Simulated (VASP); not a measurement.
# Ca (Fm-3m) in VASP: single point with PBE

Aim: the single point of Ca with PBE.

Everything below comes from runs of VASP 6.6.1. Logs are shortened: lines on timing, memory, paths and dates and some standing lists are left out, and cuts for length are marked.

**1. The cell of the first run**

The structure is cubic, space group Fm-3m (No. 225). Conventional cell: a = 5.520 Å, b = 5.520 Å, c = 5.520 Å, α = 90.00°, β = 90.00°, γ = 90.00°. Ca (site symmetry m-3m) has 12 Ca at 3.90 Å within 5.1 Å.

**2. Single point, PBE**

The input, INCAR:

```
SYSTEM = Ca
PREC     = Accurate       ! precision mode
ENCUT    = 500            ! plane-wave cutoff, eV
EDIFF    = 1E-6           ! SCF threshold, eV
ISMEAR   = -1             ! smearing method
SIGMA    = 0.1            ! smearing width, eV
LREAL    = .False.        ! projectors in reciprocal space
LASPH    = .True.         ! aspherical terms in the spheres
NELM     = 120            ! most SCF steps
ALGO     = Normal         ! electronic algorithm
ISIF     = 2              ! what is computed and relaxed
LWAVE    = .False.        ! write WAVECAR
LCHARG   = .False.        ! write CHGCAR
GGA      = PE             ! functional
NBANDS   = 11             ! bands
GGA_COMPAT= .False.
```

The input, KPOINTS:

```
Automatic mesh
0
Gamma
  12 12 12
  0 0 0
```

The input, POSCAR:

```
Ca
1.0
    0.0000000000      2.7600000000      2.7600000000
    2.7600000000      0.0000000000      2.7600000000
    2.7600000000      2.7600000000      0.0000000000
Ca
1
Direct
    0.0000000000      0.0000000000      0.0000000000
```

Potentials or basis: VASP PAW PBE potentials, release 64 (Ca_sv).

On the command line:

```
> cat potpaw_PBE.64/Ca_sv/POTCAR > POTCAR
> mpirun -np 1 vasp_std > vasp.out
```

OUTCAR:

```text
SYSTEM = Ca
   PREC = Accurate
   ENCUT = 500
   EDIFF = 1E-6
   ISMEAR = -1
   LREAL = .False.
   LASPH = .True.
   NELM = 120
   ISIF = 2
   GGA = PE

 ion  position               nearest neighbor table
   1  0.000  0.000  0.000-

  LATTYP: Found a face centered cubic cell.
 ALAT       =     5.5200000000

  Lattice vectors:

 A1 = (   0.0000000000,   2.7600000000,   2.7600000000)
 A2 = (   2.7600000000,   0.0000000000,   2.7600000000)
 A3 = (   2.7600000000,   2.7600000000,   0.0000000000)

Analysis of symmetry for initial positions (statically):
=====================================================================
 Subroutine PRICEL returns:
 Original cell was already a primitive cell.

 Routine SETGRP: Setting up the symmetry group for a
 face centered cubic supercell.

 Subroutine GETGRP returns: Found 48 space group operations
 (whereof 48 operations were pure point group operations)
 out of a pool of 48 trial point group operations.

The static configuration has the point symmetry O_h .

Analysis of symmetry for dynamics (positions and initial velocities):
=====================================================================
 Subroutine PRICEL returns:
 Original cell was already a primitive cell.

 Routine SETGRP: Setting up the symmetry group for a
 face centered cubic supercell.

 Subroutine GETGRP returns: Found 48 space group operations
 (whereof 48 operations were pure point group operations)
 out of a pool of 48 trial point group operations.

The dynamic configuration has the point symmetry O_h .

 Subroutine INISYM returns: Found 48 space group operations
 (whereof 48 operations are pure point group operations),
 and found     1 'primitive' translations

----------------------------------------------------------------------------------------

                                     Primitive cell

  volume of cell :      42.0492

  direct lattice vectors                    reciprocal lattice vectors
     0.000000000  2.760000000  2.760000000    -0.181159420  0.181159420  0.181159420
     2.760000000  0.000000000  2.760000000     0.181159420 -0.181159420  0.181159420
     2.760000000  2.760000000  0.000000000     0.181159420  0.181159420 -0.181159420

  length of vectors
     3.903229432  3.903229432  3.903229432     0.313777320  0.313777320  0.313777320

  position of ions in fractional coordinates (direct lattice)
     0.000000000  0.000000000  0.000000000

  ion indices of the primitive-cell ions
   primitive index   ion index
                 1           1

----------------------------------------------------------------------------------------

 KPOINTS: Automatic mesh

Automatic generation of k-mesh.
 Grid dimensions read from file:
 generate k-points for:   12   12   12

 Generating k-lattice:

  Cartesian coordinates                     Fractional coordinates (reciprocal lattice)
    -0.015096618  0.015096618  0.015096618     0.083333333  0.000000000  0.000000000
     0.015096618 -0.015096618  0.015096618     0.000000000  0.083333333  0.000000000
     0.015096618  0.015096618 -0.015096618     0.000000000  0.000000000  0.083333333

  Length of vectors
     0.026148110  0.026148110  0.026148110

  Shift w.r.t. Gamma in fractional coordinates (k-lattice)
     0.000000000  0.000000000  0.000000000

 Subroutine IBZKPT returns following result:
 ===========================================

 Found     72 irreducible k-points:

 Following reciprocal coordinates:
            Coordinates               Weight
  0.000000  0.000000  0.000000      1.000000
  0.083333  0.000000  0.000000      8.000000
  0.166667  0.000000  0.000000      8.000000
  0.250000  0.000000  0.000000      8.000000
  0.333333  0.000000  0.000000      8.000000
  0.416667  0.000000  0.000000      8.000000
[... 16 lines left out ...]
  0.500000  0.166667  0.000000     24.000000
 -0.416667  0.166667  0.000000     24.000000
 [... further k-points ...]
   k-points           NKPTS =     72   k-points in BZ     NKDIM =     72   number of bands    NBANDS=     11
   number of dos      NEDOS =    301   number of ions     NIONS =      1
   total plane-waves  NPLWV =  21952
   dimension x,y,z NGX =    28 NGY =   28 NGZ =   28
   dimension x,y,z NGXF=    56 NGYF=   56 NGZF=   56
   ions per type =               1
   NGX,Y,Z   is equivalent  to a cutoff of  11.93, 11.93, 11.93 a.u.
   NGXF,Y,Z  is equivalent  to a cutoff of  23.85, 23.85, 23.85 a.u.
 SYSTEM =  Ca
   PREC   = accura    normal or accurate (medium, high low for compatibility)
   ISTART =      0    job   : 0-new  1-cont  2-samecut
   ICHARG =      2    charge: 1-file 2-atom 10-const
   ISPIN  =      1    spin polarized calculation?
   LNONCOLLINEAR =      F non collinear calculations
   LSORBIT =      F    spin-orbit coupling
   LASPH  =      T    aspherical Exc in radial PAW
   ENCUT  =  500.0 eV  36.75 Ry    6.06 a.u.   7.12  7.12  7.12*2*pi/ulx,y,z
   NELM   =    120;   NELMIN=  2; NELMDL= -5     # of ELM steps
   EDIFF  = 0.1E-05   stopping-criterion for ELM
   LREAL  =      F    real-space projection
   EDIFFG = 0.1E-04   stopping-criterion for IOM
   NSW    =      0    number of steps for IOM
   IBRION =     -1    ionic relax: 0-MD 1-quasi-New 2-CG
   NFREE  =      0    steps in history (QN), initial steepest desc. (CG)
   ISIF   =      2    stress and relaxation
   ISYM   =      2    0-nonsym 1-usesym 2-fastsym
   POTIM  = 0.5000    time-step for ionic-motion
   TEBEG  =    0.0;   TEEND  =   0.0 temperature during run
   PSTRESS=    0.0 pullay stress
   NELECT =      10.0000    total number of electrons
   NUPDOWN=      -1.0000    fix difference up-down
   EMIN   =  10.00;   EMAX   =-10.00  energy-range for DOS
   EFERMI =   0.00;   METHOD = LEGACY
   ISMEAR =    -1;   SIGMA  =   0.10  broadening in eV -4-tet -1-fermi 0-gaus
   EFERMI_NEDOS =   21; number of points for ismear=-14 and -15
   IALGO  =     38    algorithm
   IMIX   =      4    mixing-type and parameters
     AMIX     =   0.40;   BMIX     =  1.00
     AMIX_MAG =   1.60;   BMIX_MAG =  1.00
  volume/ion in A,a.u.               =      42.05       283.76
  Fermi-wavevector in a.u.,A,eV,Ry     =   1.014275  1.916702 13.997047  1.028754
  Thomas-Fermi vector in A             =   2.147493
   LORBIT       =      0    0 simple, 1 ext, 2 COOP (PROOUT), +10 PAW based schemes
   GGA     = PE    functional components
   LHFCALC =     F    Hartree Fock is set to
   AEXX    =    0.0000 exact exchange contribution
   IVDW    =     0    specifies the selected vdW correction
   LEPSILON=     F    determine dielectric tensor
   LRPA    =     F    only Hartree local field effects (RPA)
 non-spin polarized calculation
  energy-cutoff  :      500.00
  volume of cell :       42.05
 maximum number of plane-waves:      1090
   NGX = 15   NGY = 15   NGZ = 15

 number of electron      10.0000000 magnetization

 number of electron       9.9999998 magnetization

 Free energy of the ion-electron system (eV)
  ---------------------------------------------------
  ext. energy  EPLUGINS =         0.00000000
  ---------------------------------------------------
  free energy    TOTEN  =        -1.95031847 eV

  energy without entropy =       -1.90910906  energy(sigma->0) =       -1.92971376

 E-fermi :   1.9747     XC(G=0):  -7.7459

 val. band max:        1.9602298932   @ k =  -0.3333   0.5000   0.1667
 cond. band min:       1.9748205182   @ k =  -0.4167   0.1667   0.0000
 fundamental gap:      0.0145906249
 Fermi energy:         1.9747061201

 k-point     1 :       0.0000    0.0000    0.0000
  band No.  band energies     occupation
      1     -40.0261      2.00000
      2     -20.9431      2.00000
      3     -20.9431      2.00000
      4     -20.9431      2.00000
      5      -2.0576      2.00000
      6       4.3208      0.00000
      7       4.3208      0.00000
      8       4.3208      0.00000
      9       5.3967      0.00000
     10       5.3967      0.00000
     11      11.1075      0.00000

 k-point     2 :       0.0833    0.0000    0.0000
  band No.  band energies     occupation
      1     -40.0252      2.00000
      2     -20.9526      2.00000
      3     -20.9444      2.00000
      4     -20.9444      2.00000
      5      -1.9384      2.00000
      6       4.1921      0.00000
      7       4.3659      0.00000
      8       4.3659      0.00000
      9       5.3576      0.00000
     10       5.3576      0.00000
     11      11.2468      0.00000

 k-point     3 :       0.1667    0.0000    0.0000
  band No.  band energies     occupation
      1     -40.0227      2.00000
      2     -20.9786      2.00000
      3     -20.9480      2.00000
      4     -20.9480      2.00000
      5      -1.5890      2.00000
      6       3.8551      0.00000
      7       4.4543      0.00000
      8       4.4543      0.00000
      9       5.3063      0.00000
     10       5.3063      0.00000
     11      10.7005      0.00000

 k-point     4 :       0.2500    0.0000    0.0000
  band No.  band energies     occupation
      1     -40.0192      2.00000
      2     -21.0138      2.00000
      3     -20.9528      2.00000
      4     -20.9528      2.00000
      5      -1.0348      2.00000
      6       3.3970      0.00000
      7       4.4556      0.00000
      8       4.4556      0.00000
      9       5.4069      0.00000
     10       5.4069      0.00000
     11       9.3916      0.00000

 k-point     5 :       0.3333    0.0000    0.0000
  band No.  band energies     occupation
      1     -40.0158      2.00000
      2     -21.0487      2.00000
      3     -20.9577      2.00000
      4     -20.9577      2.00000
      5      -0.3227      2.00000
      6       2.8648      0.00027
      7       4.3501      0.00000
      8       4.3501      0.00000
      9       5.6820      0.00000
     10       5.6820      0.00000
     11       8.2650      0.00000
[... 211 lines left out ...]
 k-point    21 :       0.3333    0.1667    0.0000
  band No.  band energies     occupation
      1     -40.0158      2.00000
      2     -21.0287      2.00000
      3     -20.9676      2.00000
      4     -20.9672      2.00000
      5      -0.4371      2.00000
      6       3.1315      0.00002
      7       4.0714      0.00000
      8       4.6898      0.00000
      9       5.2462      0.00000
     10       5.8388      0.00000
     11       9.0963      0.00000

 k-point    22 :       0.4167    0.1667    0.0000
  band No.  band energies     occupation
      1     -40.0129      2.00000
      2     -21.0539      2.00000
      3     -20.9756      2.00000
      4     -20.9704      2.00000
      5       0.2895      2.00000
      6       2.6862      0.00162
      7       3.8537      0.00000
      8       4.6032      0.00000
      9       5.6844      0.00000
     10       6.0535      0.00000
     11       7.9022      0.00000

 k-point    23 :       0.5000    0.1667    0.0000
  band No.  band energies     occupation
      1     -40.0112      2.00000
      2     -21.0689      2.00000
      3     -20.9831      2.00000
      4     -20.9705      2.00000
      5       1.0597      1.99979
      6       2.1336      0.33895
      7       3.7553      0.00000
      8       4.5150      0.00000
      9       6.1056      0.00000
     10       6.1124      0.00000
     11       7.1502      0.00000

 k-point    24 :      -0.4167    0.1667    0.0000
  band No.  band energies     occupation
      1     -40.0110      2.00000
      2     -21.0702      2.00000
      3     -20.9877      2.00000
      4     -20.9677      2.00000
      5       1.2789      1.99810
      6       1.9748      0.99943
      7       3.7168      0.00000
      8       4.4826      0.00000
      9       5.9268      0.00000
     10       6.3236      0.00000
     11       7.1119      0.00000

 [... further k-points ...]

------------------------ aborting loop because EDIFF is reached ----------------------------------------

  FORCE on cell =-STRESS in cart. coord.  units (eV):
  Direction    XX          YY          ZZ          XY          YZ          ZX
  --------------------------------------------------------------------------------------
  -------------------------------------------------------------------------------------
  Total        0.0176444      0.0176444      0.0176444      0.0000000     -0.0000000     -0.0000000
  in kB        0.6722946      0.6722946      0.6722946      0.0000000     -0.0000000     -0.0000000
  external PRESSURE =       0.6722946 kB  Pullay stress =       0.0000000 kB

 VOLUME and BASIS-vectors are now :
 -----------------------------------------------------------------------------
  energy-cutoff  :      500.00
  volume of cell :       42.05
      direct lattice vectors                 reciprocal lattice vectors
     0.000000000  2.760000000  2.760000000    -0.181159420  0.181159420  0.181159420
     2.760000000  0.000000000  2.760000000     0.181159420 -0.181159420  0.181159420
     2.760000000  2.760000000  0.000000000     0.181159420  0.181159420 -0.181159420

 POSITION                                       TOTAL-FORCE (eV/Angst)
 -----------------------------------------------------------------------------------
      0.00000      0.00000      0.00000        -0.000000     -0.000000     -0.000000
 -----------------------------------------------------------------------------------
    total drift:                               -0.000000     -0.000000     -0.000000

  FREE ENERGIE OF THE ION-ELECTRON SYSTEM (eV)
  ---------------------------------------------------
  free  energy   TOTEN  =        -1.9503184689 eV

  energy  without entropy=       -1.9091090566  energy(sigma->0) =       -1.92971376
```

Wall time 26 s (1 thread of Intel Xeon 8481C, shared host); peak memory 0.17 GiB.

Results:

| Quantity | Value |
| --- | --- |
| Free energy | -1.9503 eV |
| Pressure | 0.1 GPa |
| Band gap on the k mesh | zero (bands 5 and 6 overlap by 0.36 eV) |

Levels at points of the mesh, in eV from the Fermi level:
```tsv
k point	band 1	band 2	band 3	band 4	band 5	band 6	band 7	band 8	band 9	band 10
(0.00, 0.00, 0.00)	-42.00	-22.92	-22.92	-22.92	-4.03	2.35	2.35	2.35	3.42	3.42
(0.50, 0.00, 0.00)	-41.99	-23.06	-22.94	-22.94	-0.99	-0.16	2.23	2.23	4.11	4.11
(0.50, 0.50, 0.00)	-41.98	-23.05	-22.97	-22.97	-0.46	0.58	0.97	4.10	4.29	4.29
```
